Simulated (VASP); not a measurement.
# Al2Ag3 in VASP: further runs

Al2Ag3 is run at these levels: r2SCAN, LDA, PBE; tasks: relaxation of the atoms, single point.

All numbers are computed with VASP 6.6.1; they aren't measurements. Logs are shortened: lines on timing, memory, paths and dates and some standing lists are left out, and cuts for length are marked.

**1. The cell of the first run**

The cell holds a slab with vacuum, 5 atoms: a = 2.926 Å, b = 2.926 Å, c = 23.855 Å, α = 90.00°, β = 90.00°, γ = 120.00°.

**2. Relaxation of the atoms, r2SCAN**

Contents of POSCAR:

```
Al2Ag3
1.0
    2.9263865524      0.0000000000      0.0000000000
   -1.4631932762      2.5343250957      0.0000000000
    0.0000000000      0.0000000000     23.8552088600
Ag Al
3 2
Selective dynamics
Direct
    0.6666666700      0.3333333400      0.3143967443  F F F
    0.6666666700      0.3333333400      0.5000000000  T T T
    0.6666666700      0.3333333400      0.6856032557  T T T
    0.0000000000      0.0000000000      0.4071983721  F F F
    0.0000000000      0.0000000000      0.5928016279  T T T
```

Contents of INCAR.step1:

```
PREC = Accurate ; ENCUT = 520
ISMEAR = -1 ; SIGMA = 0.05
LREAL = F ; LASPH = T
NELM = 100 ; LDIPOL = T
IDIPOL = 3 ; DIPOL = 0.5 0.5 0.500
GGA = PE ; ALGO = Normal
EDIFF = 1E-4 ; LWAVE = T
LCHARG = F
```

Contents of INCAR.step2:

```
PREC = Accurate ; ENCUT = 520
EDIFF = 1E-6 ; ISMEAR = -1
SIGMA = 0.05 ; LREAL = F
LASPH = T ; NELM = 100
ALGO = Normal ; ISIF = 2
LWAVE = F ; LCHARG = F
LDIPOL = T ; IDIPOL = 3
DIPOL = 0.5 0.5 0.500 ; METAGGA = R2SCAN
LMIXTAU = T ; IBRION = 2
NSW = 60 ; EDIFFG = -0.02
ISTART = 1
```

Contents of KPOINTS:

```
regular mesh
0
Gamma
  10 10 1
```

Potentials or basis: VASP PAW PBE potentials, release 64 (Ag, Al).

Launch:

```
$ cat potpaw_PBE.64/Ag/POTCAR potpaw_PBE.64/Al/POTCAR > POTCAR
$ cp INCAR.step1 INCAR
$ mpirun -np 1 vasp_std > vasp.out
$ cp INCAR.step2 INCAR
$ mpirun -np 1 vasp_std > vasp.out
```

OUTCAR:

```text
PREC = Accurate
   ENCUT = 520
   EDIFF = 1E-6
   ISMEAR = -1
   LREAL = F
   LASPH = T
   NELM = 100
   ISIF = 2
   METAGGA = R2SCAN
   IBRION = 2
   NSW = 60
   EDIFFG = -0.02
   ISTART = 1

 ion  position               nearest neighbor table
   1  0.667  0.333  0.314-   4 2.78   4 2.78   4 2.78
   2  0.667  0.333  0.500-   4 2.78   5 2.78   4 2.78   5 2.78   4 2.78   5 2.78
   3  0.667  0.333  0.686-   5 2.78   5 2.78   5 2.78
   4  0.000  0.000  0.407-   1 2.78   2 2.78   1 2.78   1 2.78   2 2.78   2 2.78
   5  0.000  0.000  0.593-   3 2.78   2 2.78   3 2.78   3 2.78   2 2.78   2 2.78

  LATTYP: Found a hexagonal cell.
 ALAT       =     2.9263865524
 C/A-ratio  =     8.1517627398

  Lattice vectors:

 A1 = (   2.9263865524,   0.0000000000,   0.0000000000)
 A2 = (  -1.4631932762,   2.5343250957,   0.0000000000)
 A3 = (   0.0000000000,   0.0000000000,  23.8552088600)

Analysis of symmetry for initial positions (statically):
=====================================================================
 Subroutine PRICEL returns:
 Original cell was already a primitive cell.

 Routine SETGRP: Setting up the symmetry group for a
 hexagonal supercell.

 Subroutine GETGRP returns: Found 12 space group operations
 (whereof 12 operations were pure point group operations)
 out of a pool of 24 trial point group operations.

The static configuration has the point symmetry D_3h.

Analysis of symmetry for dynamics (positions and initial velocities):
=====================================================================
 Subroutine PRICEL returns:
 Original cell was already a primitive cell.

 Routine SETGRP: Setting up the symmetry group for a
 hexagonal supercell.

 Subroutine GETGRP returns: Found 12 space group operations
 (whereof 12 operations were pure point group operations)
 out of a pool of 24 trial point group operations.

The dynamic configuration has the point symmetry D_3h.

Analysis of constrained symmetry for selective dynamics:
=====================================================================
 Subroutine PRICEL returns:
 Original cell was already a primitive cell.

 Routine SETGRP: Setting up the symmetry group for a
 hexagonal supercell.

 Subroutine GETGRP returns: Found  6 space group operations
 (whereof  6 operations were pure point group operations)
 out of a pool of 24 trial point group operations.

The constrained configuration has the point symmetry C_3v.

 Subroutine INISYM returns: Found  6 space group operations
 (whereof  6 operations are pure point group operations),
 and found     1 'primitive' translations

----------------------------------------------------------------------------------------

                                     Primitive cell

  volume of cell :     176.9201

  direct lattice vectors                    reciprocal lattice vectors
     2.926386552  0.000000000  0.000000000     0.341718355  0.197291184  0.000000000
    -1.463193276  2.534325096  0.000000000     0.000000000  0.394582369  0.000000000
     0.000000000  0.000000000 23.855208860     0.000000000  0.000000000  0.041919566

  length of vectors
     2.926386552  2.926386552 23.855208860     0.394582369  0.394582369  0.041919566

  position of ions in fractional coordinates (direct lattice)
     0.666666670  0.333333340  0.314396744
     0.666666670  0.333333340  0.500000000
     0.666666670  0.333333340  0.685603256
     0.000000000  0.000000000  0.407198372
     0.000000000  0.000000000  0.592801628

  ion indices of the primitive-cell ions
   primitive index   ion index
                 1           1
                 2           2
                 3           3
                 4           4
                 5           5

----------------------------------------------------------------------------------------

 KPOINTS: regular mesh

Automatic generation of k-mesh.
 Grid dimensions read from file:
 generate k-points for:   10   10    1

 Generating k-lattice:

  Cartesian coordinates                     Fractional coordinates (reciprocal lattice)
     0.034171836  0.019729118  0.000000000     0.100000000  0.000000000  0.000000000
     0.000000000  0.039458237  0.000000000     0.000000000  0.100000000  0.000000000
     0.000000000  0.000000000  0.041919566     0.000000000  0.000000000  1.000000000

  Length of vectors
     0.039458237  0.039458237  0.041919566

  Shift w.r.t. Gamma in fractional coordinates (k-lattice)
     0.000000000  0.000000000  0.000000000

 Subroutine IBZKPT returns following result:
 ===========================================

 Found     14 irreducible k-points:

 Following reciprocal coordinates:
            Coordinates               Weight
  0.000000  0.000000  0.000000      1.000000
  0.100000  0.000000  0.000000      6.000000
  0.200000  0.000000  0.000000      6.000000
  0.300000  0.000000  0.000000      6.000000
  0.400000  0.000000  0.000000      6.000000
  0.500000  0.000000  0.000000      3.000000
  0.100000  0.100000  0.000000      6.000000
  0.200000  0.100000  0.000000     12.000000
  0.300000  0.100000  0.000000     12.000000
  0.400000  0.100000  0.000000     12.000000
  0.200000  0.200000  0.000000      6.000000
  0.300000  0.200000  0.000000     12.000000
  0.400000  0.200000  0.000000      6.000000
  0.300000  0.300000  0.000000      6.000000
   k-points           NKPTS =     14   k-points in BZ     NKDIM =     14   number of bands    NBANDS=     23
   number of dos      NEDOS =    301   number of ions     NIONS =      5
   total plane-waves  NPLWV = 103680
   dimension x,y,z NGX =    24 NGY =   24 NGZ =  180
   dimension x,y,z NGXF=    48 NGYF=   48 NGZF=  360
   ions per type =               3   2
   NGX,Y,Z   is equivalent  to a cutoff of  13.63, 13.63, 12.54 a.u.
   NGXF,Y,Z  is equivalent  to a cutoff of  27.27, 27.27, 25.09 a.u.
 SYSTEM =  unknown system
   PREC   = accura    normal or accurate (medium, high low for compatibility)
   ISTART =      1    job   : 0-new  1-cont  2-samecut
   ICHARG =      0    charge: 1-file 2-atom 10-const
   ISPIN  =      1    spin polarized calculation?
   LNONCOLLINEAR =      F non collinear calculations
   LSORBIT =      F    spin-orbit coupling
   LASPH  =      T    aspherical Exc in radial PAW
   ENCUT  =  520.0 eV  38.22 Ry    6.18 a.u.   5.44  5.44 44.35*2*pi/ulx,y,z
   NELM   =    100;   NELMIN=  2; NELMDL=  0     # of ELM steps
   EDIFF  = 0.1E-05   stopping-criterion for ELM
   LREAL  =      F    real-space projection
   EDIFFG = -.2E-01   stopping-criterion for IOM
   NSW    =     60    number of steps for IOM
   IBRION =      2    ionic relax: 0-MD 1-quasi-New 2-CG
   NFREE  =      1    steps in history (QN), initial steepest desc. (CG)
   ISIF   =      2    stress and relaxation
   ISYM   =      2    0-nonsym 1-usesym 2-fastsym
   POTIM  = 0.5000    time-step for ionic-motion
   TEBEG  =    0.0;   TEEND  =   0.0 temperature during run
   PSTRESS=    0.0 pullay stress
   NELECT =      39.0000    total number of electrons
   NUPDOWN=      -1.0000    fix difference up-down
   EMIN   =  10.00;   EMAX   =-10.00  energy-range for DOS
   EFERMI =   0.00;   METHOD = LEGACY
   ISMEAR =    -1;   SIGMA  =   0.05  broadening in eV -4-tet -1-fermi 0-gaus
   EFERMI_NEDOS =   21; number of points for ismear=-14 and -15
   IALGO  =     38    algorithm
   IMIX   =      4    mixing-type and parameters
     AMIX     =   0.40;   BMIX     =  1.00
     AMIX_MAG =   1.60;   BMIX_MAG =  1.00
  volume/ion in A,a.u.               =      35.38       238.78
  Fermi-wavevector in a.u.,A,eV,Ry     =   0.988942  1.868829 13.306571  0.978005
  Thomas-Fermi vector in A             =   2.120505
   LORBIT       =      0    0 simple, 1 ext, 2 COOP (PROOUT), +10 PAW based schemes
   METAGGA = R2SCAN    functional components
   LHFCALC =     F    Hartree Fock is set to
   AEXX    =    0.0000 exact exchange contribution
   IVDW    =     0    specifies the selected vdW correction
   LEPSILON=     F    determine dielectric tensor
   LRPA    =     F    only Hartree local field effects (RPA)
 conjugate gradient relaxation of ions
 non-spin polarized calculation
  energy-cutoff  :      520.00
  volume of cell :      176.92
 maximum number of plane-waves:      4865
 NGX is ok and might be reduce to    24
   NGX = 11   NGY = 11   NGZ = 89

--------------------------------------- Ionic step        1  -------------------------------------------

 number of electron      39.0000010 magnetization

 Free energy of the ion-electron system (eV)
  ---------------------------------------------------
  ext. energy  EPLUGINS =         0.00000000
  ---------------------------------------------------
  free energy    TOTEN  =       -76.74868977 eV

  energy without entropy =      -76.73277625  energy(sigma->0) =      -76.74073301

------------------------ aborting loop because EDIFF is reached ----------------------------------------

 vacuum level on the upper side and lower side of the slab       (xc-potential included)         0.060         0.049

  FORCE on cell =-STRESS in cart. coord.  units (eV):
  Direction    XX          YY          ZZ          XY          YZ          ZX
  --------------------------------------------------------------------------------------
  -------------------------------------------------------------------------------------
  Total       -1.9038680     -1.9038680     -0.5143783     -0.0000000      0.0000000      0.0000000
  in kB      -17.2413064    -17.2413064     -4.6581768     -0.0000000      0.0000000      0.0000000
  external PRESSURE =     -13.0469299 kB  Pullay stress =       0.0000000 kB
[... 20 lines left out ...]
  FREE ENERGIE OF THE ION-ELECTRON SYSTEM (eV)
  ---------------------------------------------------
  free  energy   TOTEN  =       -76.7486897697 eV

  energy  without entropy=      -76.7327762474  energy(sigma->0) =      -76.74073301

 dipolmoment           0.000000      0.000000      0.000058 electrons x Angstroem

--------------------------------------- Ionic step        2  -------------------------------------------

 number of electron      39.0000009 magnetization

------------------------ aborting loop because EDIFF is reached ----------------------------------------

  FORCE on cell =-STRESS in cart. coord.  units (eV):
  Direction    XX          YY          ZZ          XY          YZ          ZX
  --------------------------------------------------------------------------------------
  -------------------------------------------------------------------------------------
  Total       -1.8859064     -1.8859064     -0.4801724     -0.0000000      0.0000000      0.0000000
  in kB      -17.0786477    -17.0786477     -4.3484108     -0.0000000      0.0000000      0.0000000
  external PRESSURE =     -12.8352354 kB  Pullay stress =       0.0000000 kB
[... 143 lines left out ...]
  energy  without entropy=      -76.7390777837  energy(sigma->0) =      -76.74730092

--------------------------------------- Ionic step        6  -------------------------------------------

 number of electron      39.0000008 magnetization

 dipolmoment           0.000000      0.000000     -0.001198 electrons x Angstroem

 Free energy of the ion-electron system (eV)
  ---------------------------------------------------
  ext. energy  EPLUGINS =         0.00000000
  ---------------------------------------------------
  free energy    TOTEN  =       -76.75599645 eV

  energy without entropy =      -76.73938330  energy(sigma->0) =      -76.74768988

 E-fermi :   1.6576     XC(G=0):  -6.4500

 val. band max:        1.5627059049   @ k =   0.3000   0.3000   0.0000
 cond. band min:       1.6754618362   @ k =   0.3000   0.3000   0.0000
 fundamental gap:      0.1127559313
 Fermi energy:         1.6576386972

 k-point     1 :       0.0000    0.0000    0.0000
  band No.  band energies     occupation
      1      -8.9016      2.00000
      2      -8.1839      2.00000
      3      -5.7873      2.00000
      4      -5.0076      2.00000
      5      -4.8409      2.00000
      6      -4.1091      2.00000
[... 387 lines left out ...]
  FREE ENERGIE OF THE ION-ELECTRON SYSTEM (eV)
  ---------------------------------------------------
  free  energy   TOTEN  =       -76.7559964517 eV

  energy  without entropy=      -76.7393833013  energy(sigma->0) =      -76.74768988

 reached required accuracy - stopping structural energy minimisation

 vacuum level on the upper side and lower side of the slab         6.245         6.277
```

It took 22 min on 1 thread of AMD EPYC 9R45 (Zen 5), shared host; peak memory 0.34 GiB.

What came out:

- Free energy: -76.7560 eV
- Energy gained by relaxing: 1.5 meV/atom
- Ionic steps: 6
- Band gap on the k mesh: zero (an odd number of electrons rules out a gap without spin polarisation)

The path:
```
step  energy change (eV)  largest force on free atoms (eV/Å)  pressure (GPa)
   1              0.0000                              0.2512           -1.30
   2             -0.0038                              0.1552           -1.28
   3             -0.0064                              0.0869           -1.24
   4             -0.0064                              0.0894           -1.24
   5             -0.0068                              0.0641           -1.23
   6             -0.0073                              0.0076           -1.21
```

Final structure:
```cif
data_structure
_symmetry_space_group_name_H-M 'P 1'
_symmetry_Int_Tables_number 1
_cell_length_a 2.9264
_cell_length_b 2.9264
_cell_length_c 23.8552
_cell_angle_alpha 90.000
_cell_angle_beta 90.000
_cell_angle_gamma 120.000
_cell_volume 176.92
loop_
_atom_site_label
_atom_site_type_symbol
_atom_site_fract_x
_atom_site_fract_y
_atom_site_fract_z
_atom_site_occupancy
Ag1 Ag 0.66667 0.33333 0.31440 1
Ag2 Ag 0.66667 0.33333 0.50083 1
Ag3 Ag 0.66667 0.33333 0.68428 1
Al1 Al 0.00000 0.00000 0.40720 1
Al2 Al 0.00000 0.00000 0.59426 1
```

Levels at points of the mesh, in eV from the Fermi level:
```
           k point  band 16  band 17  band 18  band 19  band 20  band 21  band 22  band 23
(0.00, 0.00, 0.00)    -4.27    -4.27    -4.14    -4.14    -1.78    -0.88     2.67     4.35
(0.50, 0.00, 0.00)    -3.42    -2.75    -2.00    -1.84    -0.50     1.74     1.85     2.61
```

Caveat: the PAW data sets were made with another functional, which shifts forces and pressure a little.

**3. Single point, LDA**

Contents of INCAR:

```
SYSTEM = Al2Ag3
PREC = Accurate
ENCUT = 400
EDIFF = 1E-6
ISMEAR = -1
SIGMA = 0.05
LREAL = .FALSE.
LASPH = .TRUE.
NELM = 120
ALGO = Normal
ISIF = 2
LWAVE = .FALSE.
LCHARG = .FALSE.
LDIPOL = .TRUE.
IDIPOL = 3
DIPOL = 0.5 0.5 0.496
GGA = CA
NBANDS = 28
GGA_COMPAT = .FALSE.
NELMDL = -8
```

Contents of KPOINTS:

```
Automatic mesh
0
G
  10 10 1
  0 0 0
```

Contents of POSCAR:

```
Al2Ag3
1.0
    2.9263865524      0.0000000000      0.0000000000
   -1.4631932762      2.5343250957      0.0000000000
    0.0000000000      0.0000000000     23.8552088600
Ag Al
3 2
Direct
    0.6666666667      0.3333333333      0.3143967443
    0.6666666667      0.3333333333      0.4973169263
    0.6666666667      0.3333333333      0.6728692892
    0.0000000000      0.0000000000      0.4071983721
    0.0000000000      0.0000000000      0.5869341069
```

Potentials or basis: VASP PAW LDA potentials, release 64 (Ag, Al).

Launch:

```
$ cat potpaw_LDA.64/Ag/POTCAR potpaw_LDA.64/Al/POTCAR > POTCAR
$ mpirun -np 1 vasp_std > vasp.out
```

Wall time 69 s (1 thread of Intel Xeon (Emerald Rapids), shared host); peak memory 0.21 GiB.

It converged, with:

* Free energy: -18.9892 eV
* Largest force: 0.465 eV/Å
* Band gap on the k mesh: zero (an odd number of electrons rules out a gap without spin polarisation)

Forces in eV/Å, atoms in the order of the input:
```
Ag   0.000  0.000  0.455
Ag   0.000  0.000 -0.001
Ag   0.000  0.000  0.023
Al   0.000  0.000 -0.465
Al   0.000  0.000 -0.011
```

Levels at points of the mesh, in eV from the Fermi level:
```csv
k point,band 16,band 17,band 18,band 19,band 20,band 21,band 22,band 23,band 24,band 25
"(0.00, 0.00, 0.00)",-4.21,-4.21,-3.87,-3.87,-1.66,-0.74,2.89,4.46,4.77,6.05
"(0.50, 0.00, 0.00)",-3.15,-2.56,-1.87,-1.79,-0.59,1.66,1.72,2.50,3.64,4.70
```

(Part 1 of 2 ends here.)

The gap in the log of VASP goes by the Fermi energy; the results here count the filled bands.